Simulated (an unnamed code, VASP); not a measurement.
# One calculation of WS2, two programs

```
S W
1.0
     3.19299    0.00000    0.00000
    -1.59650    2.76521    0.00000
     0.00000    0.00000   25.74000
S W
2 1
Direct
  0.66667 0.33333 0.30089
  0.66667 0.33333 0.42022
  0.33333 0.66667 0.36058
```

Alike in both runs: task single point; functional LDA; k mesh 12 × 12 × 1; occupations gaussian, width 0.04 eV; no spin polarisation.

|  | VASP | unnamed code |
| --- | --- | --- |
| version | VASP 6.6.1 | unnamed code |
| potentials or method | VASP PAW LDA potentials, release 64 (S, W_sv), cutoff 400 eV | scalar-relativistic, plane waves, PAW |
| valence electrons in the cell | 26 | 26 |

```tsv
	VASP	unnamed code	unnamed code less VASP
gap on the k mesh at the Fermi level (eV)	1.55	1.54	-0.015
least direct gap on the mesh (eV)	1.70	1.69	-0.010
rms of the force components (eV/Å)	0.027	0.010	-0.0168
```

The unnamed code warns that its potentials were made for another functional, while VASP's fit it. LDA's correlation is that of Perdew and Zunger in VASP and of Perdew and Wang (1992) in the unnamed code. The unnamed code's warnings: xc potential rough in thin density.

Spin-orbit coupling is off throughout.

Run times:

|  | VASP | unnamed code |
| --- | --- | --- |
| wall time | not given | 3.9 s |
| run on | 1 core | 2 threads |
| processor | AMD EPYC 7R13 | Intel Xeon Platinum 8488C (Sapphire Rapids) |
| launch command | `mpirun -np 1 vasp_std > vasp.out` | `dft run input.yaml --threads 2 --pin off --max-ram 5120MiB --backend cpu --events-out ev --progress --plain --runs-dir out` |

Each run was timed once on a shared host, so it is rough. A time includes anything else that the run computed. The unnamed code was a development build.
